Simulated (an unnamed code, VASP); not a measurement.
SiO2: VASP beside the unnamed code

The input INCAR:

```
PREC = Accurate
ENCUT = 520
EDIFF = 1E-7
ISMEAR = 0
SIGMA = 0.05
LREAL = F
LASPH = T
NELM = 80
ALGO = Normal
ISIF = 2
LWAVE = F
LCHARG = T
GGA = CA
LELF = T
LVHAR = T
NBANDS = 25
```

Contents of KPOINTS:

```
regular mesh
0
Gamma
  6 6 8
```

The input POSCAR:

```
SiO2
1.0
    4.2798000000      0.0000000000      0.0000000000
    0.0000000000      4.2798000000      0.0000000000
    0.0000000000      0.0000000000      2.8529000000
Si O
2 4
Direct
    0.5000000000      0.5000000000      0.5000000000
    0.0000000000      0.0000000000      0.0000000000
    0.6944252994      0.6944252994      0.0000000000
    0.1944252994      0.8055747006      0.5000000000
    0.3055747006      0.3055747006      0.0000000000
    0.8055747006      0.1944252994      0.5000000000
```

Input for the unnamed code:

```yaml
crystal:
  lattice:
    - [4.2798, 0.0, 0.0]
    - [0.0, 4.2798, 0.0]
    - [0.0, 0.0, 2.8529]
  atoms:
    - { symbol: Si, position: [0.5, 0.5, 0.5] }
    - { symbol: Si, position: [0.0, 0.0, 0.0] }
    - { symbol: O, position: [0.6944252994, 0.6944252994, 0.0] }
    - { symbol: O, position: [0.1944252994, 0.8055747006, 0.5] }
    - { symbol: O, position: [0.3055747006, 0.3055747006, 0.0] }
    - { symbol: O, position: [0.8055747006, 0.1944252994, 0.5] }
basis:
  ecutwfc: 520.0
kpoints:
  mp_grid: { grid: [6, 6, 8] }
hamiltonian:
  xc: lda
  pseudopotentials: { kind: paw, paw: { folder: soft_1 } }
scf:
  occupations: { method: gaussian, width: 0.05 }
output:
  forces: true
  stress: true
  eigenvalues: true
```

Alike in both runs: task single point; functional LDA; k mesh 6 × 6 × 8; occupations gaussian, width 0.05 eV; no spin polarisation.

|  | VASP | unnamed code |
| --- | --- | --- |
| version | VASP 6.6.1 | unnamed code |
| potentials or method | VASP PAW LDA potentials, release 64 (Si, O), cutoff 520 eV | scalar-relativistic, plane waves, PAW |
| valence electrons in the cell | 32 | 32 |

|  | VASP | unnamed code | unnamed code less VASP |
| --- | --- | --- | --- |
| gap on the k mesh at the Fermi level (eV) | 3.48 | 3.48 | +0.001 |
| least direct gap on the mesh (eV) | 3.48 | 3.48 | +0.001 |
| rms of the force components (eV/Å) | 0.148 | 0.155 | +0.0076 |

LDA's correlation is that of Perdew and Zunger in VASP and of Perdew and Wang (1992) in the unnamed code. Atom by atom the forces differ by 0.008 eV/Å (rms over components).

Run times:

- unnamed code: 4.4 s of wall time on 2 threads of an Arm Neoverse N1, started by `dft run input.yaml --threads 2 --pin off --max-ram 4096MiB --backend cpu --events-out ev --progress --plain --runs-dir out`.

Each time is that of a single run on a shared host, so it is rough. A run may also have computed things that aren't shown. The unnamed code was a development build. These times show the scale of the cost.
